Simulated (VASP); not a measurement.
Crystal: PbSe.

```
Pb Se
1.0
     0.00000    3.10894    3.10894
     3.10894    0.00000    3.10894
     3.10894    3.10894    0.00000
Pb Se
1 1
Direct
  0.00000 0.00000 0.00000
  0.50000 0.50000 0.50000
```

| Item | Value |
| --- | --- |
| Program | VASP 6.6.1 |
| Task | relaxation of cell and atoms |
| Functional | LDA |
| Potentials or basis | VASP PAW LDA potentials, release 64 (Pb_d, Se) |
| Cutoff | 500 eV |
| k mesh | 10 × 10 × 10 |
| Occupations | gaussian, width 0.01 eV |
| Spin | no spin polarisation |

At the start: pressure -4.1 GPa; volume 30.05 Å³/atom.

Question: How do energy, volume and symmetry change on relaxing?

Answer: Over 16 steps the energy falls by 33.1 meV/atom and the volume is 27.64 Å³/atom (-8.0 %); space group Fm-3m (No. 225, to 0.1 Å) before and after.

Step by step:
```
step  energy change (eV)  largest force (eV/Å)  pressure (GPa)  volume (Å³)
   1              0.0000                0.0000           -4.07        60.10
   2             -0.0584                0.0000            1.69        53.71
   3             -0.0663                0.0000            0.04        55.23
   4             -0.0663                0.0000           -0.06        55.32
   5             -0.0663                0.0000           -0.06        55.32
   6             -0.0663                0.0000           -0.06        55.32
   7             -0.0663                0.0000           -0.06        55.32
   8             -0.0663                0.0000           -0.06        55.32
   9             -0.0663                0.0000           -0.06        55.32
  10             -0.0663                0.0000           -0.06        55.31
  11             -0.0663                0.0000           -0.06        55.31
  12             -0.0663                0.0000           -0.06        55.31
  13             -0.0663                0.0000           -0.05        55.31
  14             -0.0663                0.0000           -0.05        55.31
  15             -0.0663                0.0000           -0.04        55.30
  16             -0.0663                0.0000           -0.03        55.28
```

Final structure:
```cif
data_structure
_symmetry_space_group_name_H-M 'P 1'
_symmetry_Int_Tables_number 1
_cell_length_a 4.2758
_cell_length_b 4.2758
_cell_length_c 4.2758
_cell_angle_alpha 60.000
_cell_angle_beta 60.000
_cell_angle_gamma 60.000
_cell_volume 55.28
loop_
_atom_site_label
_atom_site_type_symbol
_atom_site_fract_x
_atom_site_fract_y
_atom_site_fract_z
_atom_site_occupancy
Pb1 Pb 0.00000 0.00000 0.00000 1
Se1 Se 0.50000 0.50000 0.50000 1
```

The LDA cell relaxation behind this (2 atoms in its input) took 2.1 min of wall time on one MPI rank of Intel Xeon (Emerald Rapids). Command: `mpirun -np 1 vasp_std > vasp.out`. The host was shared, so the time is rough.
